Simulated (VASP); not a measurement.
Wanted: the native input for a VASP 6.6.1 run.

```
Task                   : single point
Functional             : PBE
Potentials or basis    : VASP PAW PBE potentials, release 64 (Ti_sv, Hf_pv, O)
Cutoff                 : 600 eV
k mesh                 : 4 × 4 × 4
Occupations            : gaussian, width 0.1 eV
Spin                   : no spin polarisation
Dipole correction      : no
Further INCAR settings : ALGO = Normal; EDIFF = 1e-06; NBANDS = 57
```

The structure of Hf3TiO8 lies in POSCAR:

```
Hf3TiO8
1.0
    3.5942535691      3.5942535691      0.0000000000
   -3.5942535691      3.5942535691      0.0000000000
    0.0000000000      0.0000000000      5.1023142186
Ti Hf O
1 3 8
Direct
    0.0000000000      0.5000000000      0.5000000000
    0.5000000000      0.0000000000      0.5000000000
    0.0000000000      0.0000000000      0.0000000000
    0.5000000000      0.5000000000      0.0000000000
    0.2130113968      0.2869886032      0.7096733881
    0.7869886032      0.7130113968      0.7096733881
    0.2926783648      0.7926783648      0.7946792475
    0.7073216352      0.2073216352      0.7946792475
    0.2130113968      0.7130113968      0.2903266119
    0.7869886032      0.2869886032      0.2903266119
    0.2926783648      0.2073216352      0.2053207525
    0.7073216352      0.7926783648      0.2053207525
```

The input as run:

INCAR

```
SYSTEM = Hf3TiO8
PREC = Accurate
ENCUT = 600
EDIFF = 1E-6
ISMEAR = 0
SIGMA = 0.1
LREAL = .FALSE.
LASPH = .TRUE.
NELM = 120
ALGO = Normal
ISIF = 2
LWAVE = .FALSE.
LCHARG = .FALSE.
GGA = PE
NBANDS = 57
GGA_COMPAT = .FALSE.
```

KPOINTS

```
regular mesh
0
G
  4 4 4
  0 0 0
```

Potentials or basis: VASP PAW PBE potentials, release 64 (Ti_sv, Hf_pv, O).

Launch:

```sh
$ cat potpaw_PBE.64/Ti_sv/POTCAR potpaw_PBE.64/Hf_pv/POTCAR potpaw_PBE.64/O/POTCAR > POTCAR
$ mpirun -np 1 vasp_std > vasp.out
```

Results of the run:

```yaml
Pressure: -2.7 GPa
Largest_force: 0.189 eV/Å
Band_gap_on_the_k_mesh: 3.38 eV (least direct gap 3.45 eV)
```

Caveat: spin-orbit coupling is left out, which moves the levels of the heavy elements.

Run time: 5.2 min on 1 thread of Oxide Virtual Turin-like Processor, with other jobs on the host, peak memory 0.31 GiB.
